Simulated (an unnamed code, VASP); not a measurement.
Ta2N in VASP and in the unnamed code

The input INCAR:

```
PREC     = Accurate       # precision mode
ENCUT    = 520            # plane-wave cutoff, eV
EDIFF    = 1E-6           # SCF threshold, eV
ISMEAR   = 0              # smearing method
SIGMA    = 0.15           # smearing width, eV
LREAL    = F              # projectors in reciprocal space
LASPH    = T              # aspherical terms in the spheres
NELM     = 80             # most SCF steps
ALGO     = Normal         # electronic algorithm
ISIF     = 2              # what is computed and relaxed
LWAVE    = F              # write WAVECAR
LCHARG   = F              # write CHGCAR
GGA      = PE             # functional
NBANDS   = 50             # bands
```

The input KPOINTS:

```
Automatic mesh
0
Gamma
  9 9 8
```

Contents of POSCAR:

```
Ta2N
1.0
    5.3140726747      0.0000000000      0.0000000000
   -2.6570363373      4.6021219338      0.0000000000
    0.0000000000      0.0000000000      4.9556489437
Ta N
6 3
Direct
    0.7141172560      0.7141172560      0.7528547364
    0.0000000000      0.2858827440      0.7528547364
    0.2858827440      0.0000000000      0.7528547364
    0.2858827440      0.2858827440      0.2471452636
    0.0000000000      0.7141172560      0.2471452636
    0.7141172560      0.0000000000      0.2471452636
    0.6666666667      0.3333333333      0.5000000000
    0.3333333333      0.6666666667      0.5000000000
    0.0000000000      0.0000000000      0.0000000000
```

Input for the unnamed code:

```yaml
crystal:
  lattice:
    - [5.3140726747, 0.0, 0.0]
    - [-2.6570363373, 4.6021219338, 0.0]
    - [0.0, 0.0, 4.9556489437]
  atoms:
    - { symbol: Ta, position: [0.714117256, 0.714117256, 0.7528547364] }
    - { symbol: Ta, position: [0.0, 0.285882744, 0.7528547364] }
    - { symbol: Ta, position: [0.285882744, 0.0, 0.7528547364] }
    - { symbol: Ta, position: [0.285882744, 0.285882744, 0.2471452636] }
    - { symbol: Ta, position: [0.0, 0.714117256, 0.2471452636] }
    - { symbol: Ta, position: [0.714117256, 0.0, 0.2471452636] }
    - { symbol: "N", position: [0.6666666667, 0.3333333333, 0.5] }
    - { symbol: "N", position: [0.3333333333, 0.6666666667, 0.5] }
    - { symbol: "N", position: [0.0, 0.0, 0.0] }
basis:
  ecutwfc: 520.0
kpoints:
  mp_grid: { grid: [9, 9, 8] }
hamiltonian:
  xc: pbe
  pseudopotentials: { kind: paw, paw: { folder: soft_1 } }
scf:
  occupations: { method: gaussian, width: 0.15 }
output:
  forces: true
  stress: true
  eigenvalues: true
```

Alike in both runs: task single point; functional PBE; k mesh 9 × 9 × 8; occupations gaussian, width 0.15 eV; no spin polarisation.

|  | VASP | unnamed code |
| --- | --- | --- |
| version | VASP 6.6.1 | unnamed code |
| potentials or method | VASP PAW PBE potentials, release 64 (Ta_pv, N) | scalar-relativistic, plane waves, PAW |
| plane-wave cutoff (eV) | 520 | 520 |
| valence electrons in the cell | 81 | 93 |

```tsv
	VASP	unnamed code	unnamed code less VASP
gap on the k mesh at the Fermi level (eV)	none	none	-
pressure (GPa)	24.1	23.3	-0.73
traceless stress, the component that is largest in VASP (GPa)	-5.51	-5.51	+0.007
rms of the force components (eV/Å)	4.268	4.244	-0.0232
```

Atom by atom the forces differ by 0.024 eV/Å (rms over components). A gap of «none» marks a metal or a gap that the smearing closes. VASP's potentials hold 81 valence electrons a cell and the unnamed code's 93, so a difference there can come from the potentials and not from the codes.

Spin-orbit coupling is off throughout.

Time and hardware:

- unnamed code: 8.4 s of wall time on 4 threads of an AMD EPYC 7B13 (Zen 3), started by `dft run input.yaml --threads 4 --pin off --max-ram 8192MiB --backend cpu --events-out ev --progress --plain --runs-dir out`.

Each time is that of a single run on a shared host, so it is rough. A run may also have computed things that aren't shown. The unnamed code was a development build. These times show the scale of the cost.
